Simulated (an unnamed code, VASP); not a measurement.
**ZrVOs3 in VASP and in the unnamed code**

The input POSCAR:

```
ZrVOs3
1.0
    4.0306963755      0.0000000000      0.0000000000
    0.0000000000      4.0306963755      0.0000000000
    0.0000000000      0.0000000000      4.0306963755
Zr V Os
1 1 3
Direct
    0.0000000000      0.0000000000      0.0000000000
    0.5000000000      0.5000000000      0.5000000000
    0.0000000000      0.5000000000      0.5000000000
    0.5000000000      0.0000000000      0.5000000000
    0.5000000000      0.5000000000      0.0000000000
```

File INCAR.step1:

```
ALGO = Normal
EDIFF = 1E-5
ENCUT = 620
GGA = PE
GGA_COMPAT = False
ISMEAR = 0
ISPIN = 2
LASPH = True
LCHARG = False
LMAXMIX = 4
LREAL = False
LWAVE = True
MAGMOM = 0 2 0 0 0
NBANDS = 48
NELM = 200
PREC = Accurate
SIGMA = 0.1
```

Contents of INCAR.step2:

```
ALGO = Normal
EDIFF = 1E-6
ENCUT = 620
GGA_COMPAT = False
ISIF = 2
ISMEAR = 0
ISPIN = 2
ISTART = 1
LASPH = True
LCHARG = True
LELF = True
LMAXMIX = 4
LMIXTAU = True
LORBIT = 11
LREAL = False
LVHAR = True
LWAVE = False
MAGMOM = 0 2 0 0 0
METAGGA = R2SCAN
NBANDS = 48
NELM = 200
PREC = Accurate
SIGMA = 0.1
```

File KPOINTS:

```
k-points
0
Gamma
  4 4 4
```

Input for the unnamed code:

```yaml
crystal:
  lattice:
    - [4.0306963755, 0.0, 0.0]
    - [0.0, 4.0306963755, 0.0]
    - [0.0, 0.0, 4.0306963755]
  atoms:
    - { symbol: Zr, position: [0.0, 0.0, 0.0] }
    - { symbol: V, position: [0.5, 0.5, 0.5], spin: 2.0 }
    - { symbol: Os, position: [0.0, 0.5, 0.5] }
    - { symbol: Os, position: [0.5, 0.0, 0.5] }
    - { symbol: Os, position: [0.5, 0.5, 0.0] }
basis:
  ecutwfc: 500
kpoints:
  mp_grid: { grid: [4, 4, 4] }
hamiltonian:
  xc: r2scan
scf:
  occupations: { method: gaussian, width: 0.1 }
  lower_state_search: "off"
output:
  forces: true
  stress: true
  eigenvalues: true
  populations: true
magnetization:
  spin_polarized: true
```

Alike in both runs: task single point; functional r2SCAN; k mesh 4 × 4 × 4; occupations gaussian, width 0.1 eV; collinear spin.

|  | VASP | unnamed code |
| --- | --- | --- |
| version | VASP 6.6.1 | unnamed code |
| potentials or method | VASP PAW PBE potentials, release 64 (Zr_sv, V_sv, Os_sv_GW) | scalar-relativistic, plane waves, PAW |
| plane-wave cutoff (eV) | 620 | 500 |
| valence electrons in the cell | 73 | 73 |

|  | VASP | unnamed code | unnamed code less VASP |
| --- | --- | --- | --- |
| gap on the k mesh at the Fermi level (eV) | none | none | - |
| net moment per atom (μB) | 0.00 | 0.00 | 0.000 |

VASP's potentials were made for PBE, not for r2SCAN. A gap of «none» marks a metal or a gap that the smearing closes. The unnamed code's warnings: seeded moment not kept, stability check not made.

The k mesh is coarse, so the values compare programs but aren't converged. Spin-orbit coupling is off throughout.

Time and hardware:

- unnamed code: 25 s of wall time on 1 thread of an Arm Neoverse V2, started by `dft run input.yaml --threads 1 --pin off --max-ram 2560MiB --backend cpu --events-out ev --progress --plain --runs-dir out`.

Each run was timed once on a shared host, so it is rough. A time includes anything else that the run computed. The unnamed code was a development build. These times show the scale of the cost.
